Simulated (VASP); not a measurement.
Wanted: the native input for a VASP 6.6.1 run.

```
Task                   : single point
Functional             : PBE
Dispersion             : D3(BJ)
Potentials or basis    : VASP PAW PBE potentials, release 64 (Ga_d, P)
Cutoff                 : 400 eV
k mesh                 : 9 × 9 × 1
Occupations            : gaussian, width 0.02 eV
Spin                   : no spin polarisation
Dipole correction      : yes
Further INCAR settings : ALGO = Normal; EDIFF = 1e-06; NBANDS = 16; NELMDL = -8
```

The structure of GaP lies in POSCAR:

```
GaP
1.0
    3.9370000000      0.0000000000      0.0000000000
   -1.9685000000      3.4095420147      0.0000000000
    0.0000000000      0.0000000000     28.0000000000
Ga P
1 1
Direct
    0.3333333333      0.6666666667      0.5000000000
    0.6666666667      0.3333333333      0.5000000000
```

These files were run (other wordings do the same):

INCAR

```
  PREC = Accurate
  ENCUT = 400
  EDIFF = 1E-6
  ISMEAR = 0
  SIGMA = 0.02
  LREAL = False
  LASPH = True
  NELM = 120
  ALGO = Normal
  ISIF = 2
  LWAVE = False
  LCHARG = False
  LDIPOL = True
  IDIPOL = 3
  DIPOL = 0.5 0.5 0.500
  GGA = PE
  IVDW = 12
  NBANDS = 16
  GGA_COMPAT = False
  NELMDL = -8
```

KPOINTS

```
regular mesh
0
Gamma
  9 9 1
```

Potentials or basis: VASP PAW PBE potentials, release 64 (Ga_d, P).

Run with:

```bash
$ cat potpaw_PBE.64/Ga_d/POTCAR potpaw_PBE.64/P/POTCAR > POTCAR
$ mpirun -np 1 vasp_std > vasp.out
```

Results of the run:

```
Band gap on the k mesh     : 1.09 eV (least direct gap 1.92 eV)
Dispersion energy per atom : -0.125 eV
```

Run time: 110 s on 1 thread of Intel Xeon 8481C, with other jobs on the host, peak memory 0.39 GiB.
